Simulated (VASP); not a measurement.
# GaN (P3m1) in VASP: a series of runs

The runs below take GaN through single point, with PBE.

All numbers are computed with VASP 6.6.1; they aren't measurements. Logs are shortened: lines on timing, memory, paths and dates and some standing lists are left out, and cuts for length are marked.

## Step 1: The cell of the first run

It takes space group P3m1 (No. 156, trigonal). Conventional cell: a = 3.180 Å, b = 3.180 Å, c = 5.166 Å, α = 90.00°, β = 90.00°, γ = 120.00°. Within 2.5 Å of Ga (site symmetry 3m) lie 4 N at 1.87 to 2.24 Å. Ga (site symmetry 3m) has 4 N at 1.94 to 1.95 Å within 2.6 Å. N (site symmetry 3m) has 4 Ga at 1.95 to 2.24 Å within 2.6 Å. N (site symmetry 3m) has 4 Ga at 1.87 to 1.94 Å within 2.5 Å.

## Step 2: Single point, PBE (atom 1 (Ga) moved -0.300 Å towards its neighbour atom 3 (N) at 1.937 Å)

Input file INCAR:

```
SYSTEM = GaN
  ALGO = Normal
  EDIFF = 1E-6
  ENCUT = 520
  GGA = PE
  ISIF = 2
  ISMEAR = 0
  LASPH = .TRUE.
  LCHARG = .FALSE.
  LREAL = .FALSE.
  LWAVE = .FALSE.
  NBANDS = 26
  NELM = 80
  PREC = Accurate
  SIGMA = 0.05
```

Input file KPOINTS:

```
k-points
0
G
  12 12 6
  0 0 0
```

Input file POSCAR:

```
GaN
1.0
    3.1799996605      0.0000000000      0.0000000000
   -1.5899998303      2.7539604900      0.0000000000
    0.0000000000      0.0000000000      5.1660000000
Ga N
2 2
Direct
    0.3333333333      0.6666666667     -0.0580720093
    0.6666666667      0.3333333333      0.5000000000
    0.3333333333      0.6666666667      0.3750000000
    0.6666666667      0.3333333333      0.8750000000
```

Potentials or basis: VASP PAW PBE potentials, release 64 (Ga_d, N).

Command:

```
$ cat potpaw_PBE.64/Ga_d/POTCAR potpaw_PBE.64/N/POTCAR > POTCAR
$ mpirun -np 1 vasp_std > vasp.out
```

OUTCAR:

```text
SYSTEM = GaN
   EDIFF = 1E-6
   ENCUT = 520
   GGA = PE
   ISIF = 2
   ISMEAR = 0
   LASPH = .TRUE.
   LREAL = .FALSE.
   NELM = 80
   PREC = Accurate

 ion  position               nearest neighbor table
   1  0.333  0.667  0.942-   4 1.87   4 1.87   4 1.87   3 2.24
   2  0.667  0.333  0.500-   4 1.94   3 1.95   3 1.95   3 1.95
   3  0.333  0.667  0.375-   2 1.95   2 1.95   2 1.95   1 2.24
   4  0.667  0.333  0.875-   1 1.87   1 1.87   1 1.87   2 1.94

  LATTYP: Found a hexagonal cell.
 ALAT       =     3.1799996605
 C/A-ratio  =     1.6245284753

  Lattice vectors:

 A1 = (   3.1799996605,   0.0000000000,   0.0000000000)
 A2 = (  -1.5899998303,   2.7539604900,   0.0000000000)
 A3 = (   0.0000000000,   0.0000000000,   5.1660000000)

Analysis of symmetry for initial positions (statically):
=====================================================================
 Subroutine PRICEL returns:
 Original cell was already a primitive cell.

 Routine SETGRP: Setting up the symmetry group for a
 hexagonal supercell.

 Subroutine GETGRP returns: Found  6 space group operations
 (whereof  6 operations were pure point group operations)
 out of a pool of 24 trial point group operations.

The static configuration has the point symmetry C_3v.

Analysis of symmetry for dynamics (positions and initial velocities):
=====================================================================
 Subroutine PRICEL returns:
 Original cell was already a primitive cell.

 Routine SETGRP: Setting up the symmetry group for a
 hexagonal supercell.

 Subroutine GETGRP returns: Found  6 space group operations
 (whereof  6 operations were pure point group operations)
 out of a pool of 24 trial point group operations.

The dynamic configuration has the point symmetry C_3v.

 Subroutine INISYM returns: Found  6 space group operations
 (whereof  6 operations are pure point group operations),
 and found     1 'primitive' translations

----------------------------------------------------------------------------------------

                                     Primitive cell

  volume of cell :      45.2417

  direct lattice vectors                    reciprocal lattice vectors
     3.179999661  0.000000000  0.000000000     0.314465442  0.181556708  0.000000000
[... 74 lines left out ...]
   total plane-waves  NPLWV =  23040
   dimension x,y,z NGX =    24 NGY =   24 NGZ =   40
   dimension x,y,z NGXF=    48 NGYF=   48 NGZF=   80
   ions per type =               2   2
   NGX,Y,Z   is equivalent  to a cutoff of  12.55, 12.55, 12.87 a.u.
   NGXF,Y,Z  is equivalent  to a cutoff of  25.09, 25.09, 25.74 a.u.
 SYSTEM =  GaN
   PREC   = accura    normal or accurate (medium, high low for compatibility)
   ISTART =      0    job   : 0-new  1-cont  2-samecut
   ICHARG =      2    charge: 1-file 2-atom 10-const
   ISPIN  =      1    spin polarized calculation?
   LNONCOLLINEAR =      F non collinear calculations
   LSORBIT =      F    spin-orbit coupling
   LASPH  =      T    aspherical Exc in radial PAW
   ENCUT  =  520.0 eV  38.22 Ry    6.18 a.u.   5.91  5.91  9.61*2*pi/ulx,y,z
   NELM   =     80;   NELMIN=  2; NELMDL= -5     # of ELM steps
   EDIFF  = 0.1E-05   stopping-criterion for ELM
   LREAL  =      F    real-space projection
[... 7 lines left out ...]
   TEBEG  =    0.0;   TEEND  =   0.0 temperature during run
   PSTRESS=    0.0 pullay stress
   NELECT =      36.0000    total number of electrons
   NUPDOWN=      -1.0000    fix difference up-down
   EMIN   =  10.00;   EMAX   =-10.00  energy-range for DOS
   EFERMI =   0.00;   METHOD = LEGACY
   ISMEAR =     0;   SIGMA  =   0.05  broadening in eV -4-tet -1-fermi 0-gaus
   EFERMI_NEDOS =   21; number of points for ismear=-14 and -15
   IALGO  =     38    algorithm
   IMIX   =      4    mixing-type and parameters
     AMIX     =   0.40;   BMIX     =  1.00
     AMIX_MAG =   1.60;   BMIX_MAG =  1.00
  volume/ion in A,a.u.               =      11.31        76.33
  Fermi-wavevector in a.u.,A,eV,Ry     =   1.517036  2.866783 31.312431  2.301399
  Thomas-Fermi vector in A             =   2.626346
   LORBIT       =      0    0 simple, 1 ext, 2 COOP (PROOUT), +10 PAW based schemes
   GGA     = PE    functional components
   LHFCALC =     F    Hartree Fock is set to
   AEXX    =    0.0000 exact exchange contribution
   IVDW    =     0    specifies the selected vdW correction
   LEPSILON=     F    determine dielectric tensor
   LRPA    =     F    only Hartree local field effects (RPA)
 non-spin polarized calculation
 Gauss-broadening in eV      SIGMA  =   0.05
  energy-cutoff  :      520.00
  volume of cell :       45.24
 maximum number of plane-waves:      1236
   NGX = 11   NGY = 11   NGZ = 19

 number of electron      36.0000001 magnetization

 Free energy of the ion-electron system (eV)
  ---------------------------------------------------
  ext. energy  EPLUGINS =         0.00000000
  ---------------------------------------------------
  free energy    TOTEN  =       -23.66372065 eV

  energy without entropy =      -23.66372065  energy(sigma->0) =      -23.66372065

 E-fermi :   6.0167     XC(G=0): -11.7090

 val. band max:        5.7317257590   @ k =   0.0000   0.0000   0.0000
 cond. band min:       7.2132679242   @ k =   0.0000   0.0000   0.0000
 fundamental gap:      1.4815421652
 Fermi energy:         6.0166982131

 k-point     1 :       0.0000    0.0000    0.0000
  band No.  band energies     occupation
      1     -11.3741      2.00000
      2      -9.3925      2.00000
      3      -8.6343      2.00000
      4      -8.6343      2.00000
      5      -8.2707      2.00000
      6      -8.2707      2.00000
[... 685 lines left out ...]
     25      16.4555      0.00000
     26      17.5095      0.00000

 [... further k-points ...]
[... 5 lines left out ...]
  --------------------------------------------------------------------------------------
  -------------------------------------------------------------------------------------
  Total        4.0082656      4.0082656      1.4843513     -0.0000000      0.0000000     -0.0000000
  in kB      141.9475460    141.9475460     52.5663831     -0.0000000      0.0000000     -0.0000000
  external PRESSURE =     112.1538250 kB  Pullay stress =       0.0000000 kB

 VOLUME and BASIS-vectors are now :
 -----------------------------------------------------------------------------
  energy-cutoff  :      520.00
  volume of cell :       45.24
      direct lattice vectors                 reciprocal lattice vectors
     3.179999661  0.000000000  0.000000000     0.314465442  0.181556708  0.000000000
    -1.589999830  2.753960490  0.000000000     0.000000000  0.363113416  0.000000000
     0.000000000  0.000000000  5.166000000     0.000000000  0.000000000  0.193573364

 POSITION                                       TOTAL-FORCE (eV/Angst)
 -----------------------------------------------------------------------------------
     -0.00000      1.83597      4.86600         0.000000      0.000000      3.451622
      1.59000      0.91799      2.58300         0.000000     -0.000000     -2.493752
     -0.00000      1.83597      1.93725        -0.000000      0.000000     -0.347750
      1.59000      0.91799      4.52025         0.000000      0.000000     -0.610120
 -----------------------------------------------------------------------------------
    total drift:                               -0.000002     -0.000001     -0.000469

  FREE ENERGIE OF THE ION-ELECTRON SYSTEM (eV)
  ---------------------------------------------------
  free  energy   TOTEN  =       -23.6637206544 eV

  energy  without entropy=      -23.6637206544  energy(sigma->0) =      -23.66372065
```

OSZICAR:

```text
N       E                     dE             d eps       ncg     rms          rms(c)
DAV:   1     0.283147763588E+03    0.28315E+03   -0.17533E+04  5650   0.260E+03
DAV:   2     0.841067670930E+01   -0.27474E+03   -0.25972E+03  5648   0.487E+02
DAV:   3    -0.266397610048E+02   -0.35050E+02   -0.34512E+02  6194   0.144E+02
DAV:   4    -0.278155609529E+02   -0.11758E+01   -0.11709E+01  6120   0.282E+01
DAV:   5    -0.278403066261E+02   -0.24746E-01   -0.24706E-01  6324   0.393E+00    0.111E+01
DAV:   6    -0.235925606147E+02    0.42477E+01   -0.10828E+01  8602   0.545E+01    0.314E+00
DAV:   7    -0.236857726157E+02   -0.93212E-01   -0.15507E+00  5568   0.107E+01    0.275E+00
DAV:   8    -0.236659487433E+02    0.19824E-01   -0.11062E-01  7390   0.499E+00    0.728E-01
DAV:   9    -0.236636149651E+02    0.23338E-02   -0.27071E-02  7168   0.321E+00    0.403E-01
DAV:  10    -0.236634090520E+02    0.20591E-03   -0.57535E-03  6548   0.828E-01    0.173E-01
DAV:  11    -0.236637232351E+02   -0.31418E-03   -0.85077E-04  5972   0.394E-01    0.528E-02
DAV:  12    -0.236637178506E+02    0.53845E-05   -0.93023E-05  6792   0.221E-01    0.239E-02
DAV:  13    -0.236637198096E+02   -0.19590E-05   -0.18373E-05  7284   0.543E-02    0.799E-03
DAV:  14    -0.236637206544E+02   -0.84475E-06   -0.44518E-06  5502   0.351E-02
   1 F= -.23663721E+02 E0= -.23663721E+02  d E =-.510638E-18
```

Run time: 3.5 min. Hardware: 1 thread of AMD EPYC 7R13, shared host; peak memory 0.2 GiB.

What came out:

- Free energy: -23.6637 eV
- Pressure: 11.2 GPa
- Largest force: 3.452 eV/Å
- Band gap on the k mesh: 1.48 eV, direct

Forces on the atoms (eV/Å):
```
Ga   0.000  0.000  3.452
Ga   0.000  0.000 -2.494
N    0.000  0.000 -0.348
N    0.000  0.000 -0.610
```

Levels at points of the mesh, in eV from the valence-band top:
| k point | band 16 | band 17 | band 18 | band 19 | band 20 | band 21 |
| --- | --- | --- | --- | --- | --- | --- |
| (0.00, 0.00, 0.00) | -0.11 | 0.00 | 0.00 | 1.48 | 3.93 | 8.87 |
| (0.50, 0.00, 0.00) | -3.70 | -2.03 | -1.25 | 4.22 | 5.51 | 5.94 |
| (0.00, 0.00, 0.50) | -1.78 | -0.12 | -0.12 | 3.41 | 4.43 | 7.52 |
| (0.50, 0.00, 0.50) | -2.38 | -1.58 | -1.36 | 3.96 | 4.10 | 7.02 |

Caveat: the cell differs from its parent crystal (atom 1 (Ga) moved -0.300 Å towards its neighbour atom 3 (N) at 1.937 Å); forces of over 1 eV/Å act on the atoms, so gaps and moduli don't describe the material at rest.

## Step 3: Single point, PBE (atom 1 (Ga) moved +0.240 Å towards its neighbour atom 3 (N) at 1.937 Å)

Input file INCAR:

```
SYSTEM = GaN
ALGO = Normal
EDIFF = 1E-7
ENCUT = 520
GGA = PE
ISIF = 2
ISMEAR = 0
LASPH = .True.
LCHARG = .True.
LELF = .True.
LREAL = .False.
LVHAR = .True.
LWAVE = .False.
NBANDS = 26
NELM = 80
PREC = Accurate
SIGMA = 0.05
```

Input file KPOINTS:

```
k-points
0
Gamma
  12 12 6
  0 0 0
```

Edit POSCAR of step 2 so:

```diff
@@ -8,3 +8,3 @@
 Direct
-    0.3333333333      0.6666666667     -0.0580720093
+    0.3333333333      0.6666666667      0.0464576074
     0.6666666667      0.3333333333      0.5000000000
```

Potentials or basis: VASP PAW PBE potentials, release 64 (Ga_d, N).

Command:

```
$ cat potpaw_PBE.64/Ga_d/POTCAR potpaw_PBE.64/N/POTCAR > POTCAR
$ mpirun -np 1 vasp_std > vasp.out
```

Wall time 3.9 min (1 thread of AMD EPYC 7R13, shared host); peak memory 0.2 GiB.

The run converged. Its results:

```
Free energy            : -23.4329 eV
Pressure               : 12.8 GPa
Largest force          : 8.048 eV/Å
Band gap on the k mesh : 1.20 eV, direct
```

Forces in eV/Å, atoms in the order of the input:
```
Ga   0.000  0.000 -8.048
Ga   0.000  0.000  1.963
N    0.000  0.000  4.604
N    0.000  0.000  1.480
```

Stress tensor (GPa, compression positive):
```
 3.77  0.00  0.00
 0.00  3.77  0.00
 0.00  0.00 30.79
```

Levels at points of the mesh, in eV from the valence-band top:
| k point | band 15 | band 16 | band 17 | band 18 | band 19 | band 20 | band 21 | band 22 |
| --- | --- | --- | --- | --- | --- | --- | --- | --- |
| (0.00, 0.00, 0.00) | -2.15 | -0.91 | 0.00 | 0.00 | 1.20 | 4.05 | 8.50 | 9.17 |
| (0.50, 0.00, 0.00) | -4.84 | -3.70 | -3.10 | -0.88 | 4.15 | 5.08 | 5.49 | 7.98 |
| (0.00, 0.00, 0.50) | -2.00 | -2.00 | -0.19 | -0.19 | 3.11 | 4.16 | 7.82 | 8.77 |
| (0.50, 0.00, 0.50) | -3.37 | -2.98 | -2.26 | -1.42 | 3.53 | 3.67 | 7.04 | 7.78 |

Caveat: the cell differs from its parent crystal (atom 1 (Ga) moved +0.240 Å towards its neighbour atom 3 (N) at 1.937 Å); forces of over 1 eV/Å act on the atoms, so gaps and moduli don't describe the material at rest.

[end of part 1 of 3]
